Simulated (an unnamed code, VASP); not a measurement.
Two plane-wave programs on Zr2Ge2W

```
Zr Ge W
1.0
     2.21331    1.27785    6.53444
    -2.21331    1.27785    6.53444
     0.00000   -2.55571    6.53444
Zr Ge W
2 2 1
Direct
  0.27694 0.27694 0.27694
  0.72306 0.72306 0.72306
  0.13298 0.13298 0.13298
  0.86702 0.86702 0.86702
  0.00000 0.00000 0.00000
```

Alike in both runs: functional PBE; k mesh 6 × 6 × 6; occupations gaussian, width 0.1 eV; no spin polarisation.

The unnamed code relaxed the structure, and its values are those at the end. VASP's run is a single point on that final structure, the one shown.

```csv
,VASP,unnamed code
version,VASP 6.6.1,unnamed code
potentials or method,"VASP PAW PBE potentials, release 64 (Zr_sv, Ge_d, W_sv)","scalar-relativistic, plane waves, PAW"
plane-wave cutoff (eV),620,420
valence electrons in the cell,66,66
```

```tsv
	VASP	unnamed code	unnamed code less VASP
gap on the k mesh at the Fermi level (eV)	none	none	-
pressure (GPa)	0.1	0.0	-0.13
rms of the force components (eV/Å)	0.003	0.001	-0.0023
```

A gap of «none» marks a metal or a gap that the smearing closes.

Spin-orbit coupling is off throughout.

How long it took:

- unnamed code: 253 s of wall time on 1 thread of an Intel Xeon at 2.5 GHz (Skylake/Cascade Lake), started by `dft run input.yaml --threads 1 --pin off --max-ram 2560MiB --backend cpu --events-out ev --progress --plain --runs-dir out`.

Each time is that of a single run on a host shared with other jobs, which can slow it. The unnamed code's time covers its whole relaxation, of 14 steps. The unnamed code was a development build. These times show the scale of the cost.
